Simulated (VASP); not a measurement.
# Mg8HO8 (a cell with a defect) in VASP: further runs, part 2 of 2

VASP 6.6.1.

## (4) Single point, PBE

INCAR

```
PREC = Accurate ; ENCUT = 520
EDIFF = 1E-7 ; ISMEAR = 0
SIGMA = 0.05 ; LREAL = Auto
LASPH = True ; NELM = 60
ALGO = Normal ; ISIF = 2
LWAVE = False ; LCHARG = False
GGA = PE ; NELECT = 64.0
NBANDS = 46
```

KPOINTS

```
regular mesh
0
Gamma
  2 2 2
```

POSCAR

```
Mg8HO8
1.0
    0.0000000000      4.2270000000      4.2270000000
    4.2270000000      0.0000000000      4.2270000000
    4.2270000000      4.2270000000      0.0000000000
Mg O H
8 8 1
Direct
    0.0217919328     -0.0087928791      0.0085709723
   -0.0093263544      0.0010637568      0.5026111900
   -0.0135409274      0.5110303998      0.0009473622
   -0.0072995032      0.5110023657      0.5010007097
    0.4638981547     -0.0084162527      0.0085697894
    0.4900093447      0.0101870121      0.4949710196
    0.4800067424      0.5168172463      0.0083360539
    0.4804136503      0.5109662881      0.5009542229
    0.2352053466      0.2588417317      0.2509858055
    0.2385351313      0.2565334753      0.7516191152
    0.2374053702      0.7506263307      0.2600495623
    0.2418103856      0.7570644665      0.7509490182
    0.7400841022      0.2587479300      0.2508411403
    0.7362281760      0.2511768394      0.7615264963
    0.7371705701      0.7737071209      0.2372767921
    0.7352431985      0.7571537734      0.7509498462
    0.6972197776      0.1349304471     -0.0429910102
```

Potentials or basis: VASP PAW PBE potentials, release 64 (Mg, O, H).

Command:

```
$ cat potpaw_PBE.64/Mg/POTCAR potpaw_PBE.64/O/POTCAR potpaw_PBE.64/H/POTCAR > POTCAR
$ mpirun -np 1 vasp_std > vasp.out
```

OUTCAR:

```text
PREC = Accurate
   ENCUT = 520
   EDIFF = 1E-7
   ISMEAR = 0
   LREAL = Auto
   LASPH = True
   NELM = 60
   ISIF = 2
   GGA = PE
   NELECT = 64.0

 ion  position               nearest neighbor table
   1  0.022  0.991  0.009-  17 1.81  11 1.98  10 2.05  12 2.09  15 2.14  13 2.16  14 2.25   5 2.64
                             7 2.79   2 2.89   4 2.91   6 2.94   3 2.99   3 3.01   6 3.05   4 3.07
   2  0.991  0.001  0.503-  11 2.08  16 2.11  12 2.11   9 2.12  13 2.12  14 2.15   1 2.89   5 2.89
                             4 2.93   8 2.93   3 2.95   6 2.99   6 2.99   3 3.02   8 3.05   4 3.05
   3  0.986  0.511  0.001-  13 2.11   9 2.11  15 2.11  16 2.12  12 2.12  10 2.13   2 2.95   4 2.97
                             8 2.97   1 2.99   5 2.99   7 2.99   7 2.99   5 3.00   1 3.01   8 3.01
   4  0.993  0.511  0.501-  11 2.05  16 2.10  10 2.10   9 2.12  14 2.18  15 2.20   1 2.91   8 2.92
                             2 2.93   7 2.93   3 2.97   6 2.98   6 2.99   3 3.01   7 3.05   2 3.05
   5  0.464  0.992  0.009-  17 1.81  11 1.98  10 2.05  16 2.09  15 2.14   9 2.16  14 2.25   1 2.64
                             7 2.79   2 2.89   8 2.91   6 2.94   3 2.99   3 3.00   6 3.05   8 3.07
   6  0.490  0.010  0.495-  15 2.09  13 2.11   9 2.11  16 2.12  12 2.12  10 2.13   1 2.94   5 2.94
                             7 2.97   8 2.98   4 2.98   2 2.99   2 2.99   4 2.99   8 3.00   7 3.01
[... 592 lines left out ...]
     44      14.6796      0.00000
 [bands above 44 left out]

------------------------ aborting loop because EDIFF is reached ----------------------------------------

  FORCE on cell =-STRESS in cart. coord.  units (eV):
  Direction    XX          YY          ZZ          XY          YZ          ZX
  --------------------------------------------------------------------------------------
  -------------------------------------------------------------------------------------
  Total       -3.0111988     -0.5866748     -0.6441732     -1.0451752      3.7272463      1.0300950
  in kB      -31.9391435     -6.2227346     -6.8326082    -11.0859508     39.5341074     10.9259982
  external PRESSURE =     -14.9981621 kB  Pullay stress =       0.0000000 kB

 VOLUME and BASIS-vectors are now :
 -----------------------------------------------------------------------------
  energy-cutoff  :      520.00
  volume of cell :      151.05
      direct lattice vectors                 reciprocal lattice vectors
     0.000000000  4.227000000  4.227000000    -0.118287201  0.118287201  0.118287201
     4.227000000  0.000000000  4.227000000     0.118287201 -0.118287201  0.118287201
     4.227000000  4.227000000  0.000000000     0.118287201  0.118287201 -0.118287201

 POSITION                                       TOTAL-FORCE (eV/Angst)
 -----------------------------------------------------------------------------------
      4.22606      0.12834      4.28195        -0.015765      0.026237     -0.051878
      2.12903      6.31212      4.19207        -0.029030      0.008339     -0.000653
      2.16413      4.17377      6.32989        -0.010895      0.020028     -0.008487
      4.27774      6.31387      6.35615        -0.006361      0.011466     -0.006646
      4.22765      1.99712      6.15232        -0.014925      0.049700     -0.030253
      2.13530      4.16351      2.11433        -0.005075      0.012541     -0.016851
[... 9 lines left out ...]
      6.37475      6.28214      6.30836         0.010953      0.017317      0.002794
      4.61563      6.99242      3.51750         0.165083     -0.089736      0.067368
 -----------------------------------------------------------------------------------
    total drift:                               -0.003989      0.000772      0.003629

  FREE ENERGIE OF THE ION-ELECTRON SYSTEM (eV)
  ---------------------------------------------------
  free  energy   TOTEN  =      -102.0783979105 eV

  energy  without entropy=     -102.0783979105  energy(sigma->0) =     -102.07839791
```

stdout:

```text
POSCAR found type information on POSCAR MgO H
 POSCAR found :  3 types and      17 ions
 scaLAPACK will be used
 LDA part: xc-table for (Slater+PW92), standard interpolation
 POSCAR, INCAR and KPOINTS ok, starting setup
 FFT: planning ... GRIDC
 FFT: planning ... GRID_SOFT
 FFT: planning ... GRID
 WAVECAR not read
 entering main loop
 the old and the new charge density differ
 old charge density:    65.00000 new   64.00000
    0.198E+01
```

It took 2.5 min on 1 thread of Intel Xeon 8481C, shared host; peak memory 0.33 GiB.

Results:

```yaml
Free_energy: -102.0784 eV
Largest_force: 0.238 eV/Å
```

Forces in eV/Å, atoms in the order of the input:
```
Mg  -0.016  0.026 -0.052
Mg  -0.029  0.008 -0.001
Mg  -0.011  0.020 -0.008
Mg  -0.006  0.011 -0.007
Mg  -0.015  0.050 -0.030
Mg  -0.005  0.013 -0.017
Mg   0.042 -0.007  0.004
Mg   0.000  0.009 -0.010
O   -0.035  0.018  0.014
O   -0.008  0.022 -0.020
O    0.000  0.022 -0.028
O    0.013  0.000 -0.016
O   -0.032 -0.008 -0.016
O   -0.065 -0.161  0.162
O   -0.010  0.048 -0.045
O    0.011  0.017  0.003
H    0.165 -0.090  0.067
```

Caveat: the k points lie up to 0.64 Å⁻¹ apart; the cell carries a net charge on a neutralising background, which shifts energy and pressure; the cell is charged against a uniform background, so pressure and absolute levels hang on convention.
